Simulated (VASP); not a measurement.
# Nb: relaxation of cell and atoms with PBEsol

The system is Nb.

```
CELL_PARAMETERS angstrom
-1.65882 1.65882 1.65882
1.65882 -1.65882 1.65882
1.65882 1.65882 -1.65882
ATOMIC_POSITIONS crystal
Nb 0.00000 0.00000 0.00000
```

```yaml
Program: VASP 6.6.1
Task: relaxation of cell and atoms
Functional: PBEsol
Potentials_or_basis: VASP PAW PBE potentials, release 64 (Nb_sv)
Cutoff: 500 eV
k_mesh: 14 × 14 × 14
Occupations: gaussian, width 0.1 eV
Spin: no spin polarisation
Dipole_correction: no
Further_INCAR_settings: ALGO = Normal; EDIFF = 1e-07; IBRION = 2; EDIFFG = -0.002; NSW = 100; ISIF = 3
```

- Relaxed volume: 17.50 Å³/atom
- Relaxed cell: a = 2.833 Å, b = 2.833 Å, c = 2.833 Å, α = 109.47°, β = 109.47°, γ = 109.47°
- Space group after relaxing (to 0.1 Å): Im-3m (No. 229)
- Energy gained by relaxing: 17.3 meV/atom
- Ionic steps: 4
- Pressure after relaxing: 0.0 GPa
- Band gap on the k mesh: zero (an odd number of electrons rules out a gap without spin polarisation)

The path:
| step | energy change (eV) | largest force (eV/Å) | pressure (GPa) | volume (Å³) |
| --- | --- | --- | --- | --- |
| 1 | 0.0000 | 0.0000 | -7.04 | 18.26 |
| 2 | 0.0410 | 0.0000 | 15.56 | 16.22 |
| 3 | -0.0173 | 0.0000 | -0.17 | 17.51 |
| 4 | -0.0173 | 0.0000 | -0.01 | 17.50 |

Final structure:
```cif
data_structure
_symmetry_space_group_name_H-M 'P 1'
_symmetry_Int_Tables_number 1
_cell_length_a 2.8326
_cell_length_b 2.8326
_cell_length_c 2.8326
_cell_angle_alpha 109.471
_cell_angle_beta 109.471
_cell_angle_gamma 109.471
_cell_volume 17.50
loop_
_atom_site_label
_atom_site_type_symbol
_atom_site_fract_x
_atom_site_fract_y
_atom_site_fract_z
_atom_site_occupancy
Nb1 Nb 0.00000 0.00000 0.00000 1
```

Levels at points of the mesh, in eV from the Fermi level:
```
           k point  band 2  band 3  band 4  band 5  band 6  band 7  band 8  band 9  band 10
(0.00, 0.00, 0.00)  -29.50  -29.50  -29.50   -6.04    0.34    0.34    0.34    3.35     3.35
(0.50, 0.00, 0.00)  -31.00  -29.97  -29.52   -3.88   -1.77    2.41    3.40    4.11     6.64
(0.50, 0.50, 0.50)  -30.52  -30.52  -30.52   -3.92   -3.92    5.83    5.83    5.83     9.28
```

Wall time 34 s on 1 thread of Intel Xeon 8481C (shared host), peak memory 0.16 GiB.

Caveat: the PAW data sets were made with another functional, which shifts forces and pressure a little.
